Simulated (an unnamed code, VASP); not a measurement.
One calculation of TiB4, two programs

```
Ti B
1.0
    -1.51708    2.59233    0.07966
    -0.27490   -0.00386    4.88084
     4.55187    2.59070   -0.24489
Ti B
2 8
Cartesian
  -1.5171 2.5923 0.0796
  1.5174 2.5916 -0.0825
  -0.4549 1.7094 3.2916
  1.0624 4.3009 3.2091
  -0.4551 3.4688 3.2889
  2.5793 3.4680 3.1264
  0.1805 1.7112 1.5889
  1.6979 4.3026 1.5066
  0.1803 3.4706 1.5863
  3.2149 3.4698 1.4239
```

Change from the starting cell: cell x2, atoms moved at random (sigma 0.1 Å) and cell strained at random (1.5 %), then relaxed without symmetry.

Alike in both runs: functional PBE; dispersion D3(BJ); k mesh 8 × 4 × 4; occupations gaussian, width 0.2 eV; no spin polarisation.

The unnamed code relaxed the structure, and its values are those at the end. VASP's run is a single point on that final structure, the one shown.

|  | VASP | unnamed code |
| --- | --- | --- |
| version | VASP 6.6.1 | unnamed code |
| potentials or method | VASP PAW PBE potentials, release 64 (Ti_sv, B), cutoff 520 eV | scalar-relativistic, plane waves, PAW |
| valence electrons in the cell | 48 | 48 |

```tsv
	VASP	unnamed code	unnamed code less VASP
gap on the k mesh at the Fermi level (eV)	none	none	-
pressure (GPa)	0.1	0.0	-0.12
```

A gap of «none» marks a metal or a gap that the smearing closes.

How long it took:

- unnamed code: 128 s of wall time on 1 thread of an Intel Xeon Platinum 8488C (Sapphire Rapids), started by `dft run input.yaml --threads 1 --pin off --max-ram 2048MiB --backend cpu --events-out ev --progress --plain --runs-dir out`.

Each run was timed once on a host shared with other jobs, which can slow it. The unnamed code's time covers its whole relaxation, of 10 steps. The unnamed code was a development build. These times show the scale of the cost.
